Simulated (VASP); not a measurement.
# SnGeO2 (P4mm) in VASP: a series of runs, part 2 of 2

VASP 6.6.1.

## 3. Relaxation of cell and atoms, PBE

This run uses another cell than the first one, of 16.89 Å³/atom.

INCAR

```
SYSTEM = SnGeO2
PREC = Accurate
ENCUT = 600
EDIFF = 1E-7
ISMEAR = 0
SIGMA = 0.02
LREAL = .FALSE.
LASPH = .TRUE.
NELM = 80
ALGO = Normal
ISIF = 3
LWAVE = .FALSE.
LCHARG = .FALSE.
GGA = PE
IBRION = 2
NSW = 100
EDIFFG = -0.01
```

KPOINTS

```
Automatic mesh
0
G
  8 8 6
  0 0 0
```

POSCAR

```
SnGeO2
1.0
    3.7482967000      0.0000000000      0.0000000000
    0.0000000000      3.7482967000      0.0000000000
    0.0000000000      0.0000000000      4.8073266000
Sn Ge O
1 1 2
Direct
    0.5000000000      0.5000000000      0.2405360000
    0.0000000000      0.0000000000      0.7829190000
    0.0000000000      0.5000000000      0.9882720000
    0.5000000000      0.0000000000      0.9882720000
```

Potentials or basis: VASP PAW PBE potentials, release 64 (Sn_d, Ge_d, O).

Command:

```
cat potpaw_PBE.64/Sn_d/POTCAR potpaw_PBE.64/Ge_d/POTCAR potpaw_PBE.64/O/POTCAR > POTCAR
mpirun -np 1 vasp_std > vasp.out
```

Wall time 7.4 min (1 thread of Intel Xeon Platinum 8488C (Sapphire Rapids), shared host); peak memory 0.28 GiB.

It converged, with:

```
Free energy                           : -22.9177 eV
Relaxed volume                        : 16.85 Å³/atom
Relaxed cell                          : a = 3.747 Å, b = 3.747 Å, c = 4.802 Å, α = 90.00°, β = 90.00°, γ = 90.00°
Space group after relaxing (to 0.1 Å) : P4mm (No. 99)
Energy gained by relaxing             : 0.1 meV/atom
Ionic steps                           : 6
Pressure after relaxing               : 0.0 GPa
Largest force after relaxing          : 0.007 eV/Å
Band gap on the k mesh                : 0.97 eV (least direct gap 2.19 eV)
```

Forces on the atoms (eV/Å):
```
Sn   0.000  0.000  0.007
Ge   0.000  0.000 -0.002
O    0.000  0.000 -0.003
O    0.000  0.000 -0.003
```

Stress tensor (GPa, compression positive):
```
 0.04  0.00  0.00
 0.00  0.04  0.00
 0.00  0.00 -0.08
```

The path:
```
step  energy change (eV)  largest force (eV/Å)  pressure (GPa)  volume (Å³)
   1              0.0000                0.0725            0.17        67.54
   2             -0.0001                0.0278           -0.24        67.72
   3             -0.0002                0.0177           -0.10        67.65
   4             -0.0003                0.0099           -0.06        67.57
   5             -0.0003                0.0060           -0.01        67.47
   6             -0.0003                0.0066            0.00        67.42
```

Final structure:
```
Sn Ge O
1.0
     3.74702    0.00000    0.00000
     0.00000    3.74702    0.00000
     0.00000    0.00000    4.80171
Sn Ge O
1 1 2
Direct
  0.50000 0.50000 0.24163
  0.00000 0.00000 0.78181
  0.00000 0.50000 0.98828
  0.50000 0.00000 0.98828
```

Levels at points of the mesh, in eV from the valence-band top:
```
           k point  band 18  band 19  band 20  band 21  band 22  band 23
(0.00, 0.00, 0.00)    -2.57    -2.57    -0.21     2.46     4.58     5.47
(0.50, 0.00, 0.00)    -4.12    -2.09    -1.99     2.91     4.14     5.62
(0.50, 0.50, 0.00)    -1.83    -1.72    -1.22     0.97     0.97     4.81
(0.00, 0.00, 0.50)    -2.58    -2.58    -1.46     1.59     3.65     3.65
(0.50, 0.00, 0.50)    -4.07    -1.22    -1.09     2.72     3.63     5.75
(0.50, 0.50, 0.50)    -2.07    -1.96    -1.72     3.28     3.28     4.47
```

Caveat: spin-orbit coupling is left out, which moves the levels of the heavy elements. A k mesh can miss the band edges.

## 4. Relaxation of shape and atoms at fixed volume, PBE (17.39 Å³/atom)

This run uses another cell than the first one, of 17.39 Å³/atom.

INCAR

```
PREC     = Accurate       # precision mode
ENCUT    = 600            # plane-wave cutoff, eV
EDIFF    = 1E-7           # SCF threshold, eV
ISMEAR   = 0              # smearing method
SIGMA    = 0.02           # smearing width, eV
LREAL    = F              # projectors in reciprocal space
LASPH    = T              # aspherical terms in the spheres
NELM     = 80             # most SCF steps
ALGO     = Normal         # electronic algorithm
ISIF     = 4              # what is computed and relaxed
LWAVE    = F              # write WAVECAR
LCHARG   = F              # write CHGCAR
GGA      = PE             # functional
IBRION   = 2              # ionic algorithm
NSW      = 50             # ionic steps
EDIFFG   = -0.01          # ionic threshold
```

KPOINTS

```
regular mesh
0
Gamma
  8 8 6
```

POSCAR

```
SnGeO2
1.0
    3.7854109622      0.0000000000      0.0000000000
    0.0000000000      3.7854109622      0.0000000000
    0.0000000000      0.0000000000      4.8549269888
Sn Ge O
1 1 2
Direct
    0.5000000000      0.5000000000      0.2405360000
    0.0000000000      0.0000000000      0.7829190000
    0.0000000000      0.5000000000      0.9882720000
    0.5000000000      0.0000000000      0.9882720000
```

Potentials or basis: VASP PAW PBE potentials, release 64 (Sn_d, Ge_d, O).

Command:

```
cat potpaw_PBE.64/Sn_d/POTCAR potpaw_PBE.64/Ge_d/POTCAR potpaw_PBE.64/O/POTCAR > POTCAR
mpirun -np 1 vasp_std > vasp.out
```

OUTCAR:

```text
PREC = Accurate
   ENCUT = 600
   EDIFF = 1E-7
   ISMEAR = 0
   LREAL = F
   LASPH = T
   NELM = 80
   ISIF = 4
   GGA = PE
   IBRION = 2
   NSW = 50
   EDIFFG = -0.01

 ion  position               nearest neighbor table
   1  0.500  0.500  0.241-   3 2.25   4 2.25   4 2.25   3 2.25
   2  0.000  0.000  0.783-   3 2.14   4 2.14   3 2.14   4 2.14
   3  0.000  0.500  0.988-   2 2.14   2 2.14   1 2.25   1 2.25
   4  0.500  0.000  0.988-   2 2.14   2 2.14   1 2.25   1 2.25

  LATTYP: Found a simple tetragonal cell.
 ALAT       =     3.7854109622
 C/A-ratio  =     1.2825363051

  Lattice vectors:

 A1 = (   3.7854109622,   0.0000000000,   0.0000000000)
[... 338 lines left out ...]
  ext. energy  EPLUGINS =         0.00000000
  ---------------------------------------------------
  free energy    TOTEN  =       -22.91514144 eV

  energy without entropy =      -22.91514144  energy(sigma->0) =      -22.91514144

 E-fermi :   5.1002     XC(G=0):  -9.9198

 val. band max:        4.9212585489   @ k =   0.1250   0.1250   0.0000
 cond. band min:       6.0662995662   @ k =   0.5000   0.5000   0.0000
 fundamental gap:      1.1450410173
 Fermi energy:         5.1001510400

 k-point     1 :       0.0000    0.0000    0.0000
  band No.  band energies     occupation
      1     -19.5516      2.00000
      2     -19.4855      2.00000
      3     -19.4736      2.00000
      4     -19.4736      2.00000
      5     -19.4590      2.00000
      6     -16.2825      2.00000
[... 637 lines left out ...]
     23      10.1200      0.00000
     24      10.9138      0.00000

 [... further k-points ...]

------------------------ aborting loop because EDIFF is reached ----------------------------------------

  FORCE on cell =-STRESS in cart. coord.  units (eV):
  Direction    XX          YY          ZZ          XY          YZ          ZX
  --------------------------------------------------------------------------------------
  -------------------------------------------------------------------------------------
  Total       -0.3057252     -0.3057252     -0.2894560      0.0000000      0.0000000      0.0000000
  in kB       -7.0409799     -7.0409799     -6.6662924      0.0000000      0.0000000      0.0000000
  external PRESSURE =      -6.9160841 kB  Pullay stress =       0.0000000 kB
[... 19 lines left out ...]
  FREE ENERGIE OF THE ION-ELECTRON SYSTEM (eV)
  ---------------------------------------------------
  free  energy   TOTEN  =       -22.9151414437 eV

  energy  without entropy=      -22.9151414437  energy(sigma->0) =      -22.91514144

 reached required accuracy - stopping structural energy minimisation
```

OSZICAR:

```text
N       E                     dE             d eps       ncg     rms          rms(c)
DAV:   1     0.411822835620E+03    0.41182E+03   -0.22571E+04  3240   0.375E+03
DAV:   2     0.450133897478E+02   -0.36681E+03   -0.35915E+03  3120   0.794E+02
DAV:   3    -0.228911431020E+02   -0.67905E+02   -0.67388E+02  3312   0.225E+02
DAV:   4    -0.263610575006E+02   -0.34699E+01   -0.34667E+01  3432   0.594E+01
[... 44 lines left out ...]
DAV:   3    -0.229152046294E+02    0.30398E-02   -0.35265E-03  3864   0.622E-01    0.776E-02
DAV:   4    -0.229151453410E+02    0.59288E-04   -0.52264E-04  3872   0.199E-01    0.237E-02
DAV:   5    -0.229151409883E+02    0.43527E-05   -0.53831E-05  3656   0.740E-02    0.559E-03
DAV:   6    -0.229151413913E+02   -0.40301E-06   -0.34474E-06  3384   0.205E-02    0.299E-03
DAV:   7    -0.229151414437E+02   -0.52408E-07   -0.46391E-07  3192   0.567E-03
   5 F= -.22915141E+02 E0= -.22915141E+02  d E =-.209753E-02
```

CONTCAR:

```text
SnGeO2
   1.00000000000000
     3.7603189940319908    0.0000000000000000    0.0000000000000000
     0.0000000000000000    3.7603189940319908    0.0000000000000000
     0.0000000000000000   -0.0000000000000000    4.9199353642175918
  Sn              Ge              O
     1     1     2
Direct
     0.5000000000000000    0.5000000000000000    0.2353596835899320
     0.0000000000000000    0.0000000000000000    0.7868795998193679
     0.0000000000000000    0.5000000000000000    0.9888798582953513
     0.5000000000000000    0.0000000000000000    0.9888798582953513

  0.00000000E+00  0.00000000E+00  0.00000000E+00
  0.00000000E+00  0.00000000E+00  0.00000000E+00
  0.00000000E+00  0.00000000E+00  0.00000000E+00
  0.00000000E+00  0.00000000E+00  0.00000000E+00
```

It took 6.4 min on 1 thread of Intel Xeon Platinum 8488C (Sapphire Rapids), shared host; peak memory 0.27 GiB.

Results:

* Free energy: -22.9151 eV
* Energy gained by relaxing: 2.3 meV/atom
* Ionic steps: 5
* Pressure after relaxing: -0.7 GPa
* Band gap on the k mesh: 1.15 eV (least direct gap 2.36 eV)

Forces in eV/Å, atoms in the order of the input:
```
Sn   0.000  0.000  0.003
Ge   0.000  0.000  0.003
O    0.000  0.000 -0.003
O    0.000  0.000 -0.003
```

The path:
```csv
step,energy change (eV),largest force (eV/Å),pressure (GPa),volume (Å³)
1,0.0000,0.3313,-2.30,69.57
2,-0.0062,0.0797,-1.42,69.57
3,-0.0070,0.0409,-1.00,69.57
4,-0.0084,0.0240,-0.87,69.57
5,-0.0091,0.0028,-0.69,69.57
```

Final structure:
```yaml
crystal:
  lattice:
    - [3.76032, 0.00000, 0.00000]
    - [0.00000, 3.76032, 0.00000]
    - [0.00000, 0.00000, 4.91994]
  atoms:
    - { symbol: Sn, position: [0.50000, 0.50000, 0.23536] }
    - { symbol: Ge, position: [0.00000, 0.00000, 0.78688] }
    - { symbol: O, position: [0.00000, 0.50000, 0.98888] }
    - { symbol: O, position: [0.50000, 0.00000, 0.98888] }
```

Caveat: spin-orbit coupling is left out, which moves the levels of the heavy elements. A k mesh can miss the band edges.

## 5. Summary

```tsv
task	cell	gap on the mesh (eV)	pressure (GPa)	largest force (eV/Å)
relaxation of shape and atoms at fixed volume	relaxed from a = 3.710, b = 3.710, c = 4.759 Å, 4 atoms	0.81	0.7	0.01
relaxation of cell and atoms	relaxed from a = 3.748, b = 3.748, c = 4.807 Å, 4 atoms	0.97	0.0	0.01
relaxation of shape and atoms at fixed volume	relaxed from a = 3.785, b = 3.785, c = 4.855 Å, 4 atoms	1.15	-0.7	-
```

Alike in all rows: level PBE; potentials or basis VASP PAW PBE potentials, release 64 (Sn_d, Ge_d, O); no spin polarisation; k mesh 8 × 8 × 6; cutoff (eV) 600; smearing gaussian 0.02 eV.

Caveats: spin-orbit coupling is left out, which moves the levels of the heavy elements.

Total energies depend on the potentials used, so only differences within one code and one set of settings carry meaning.
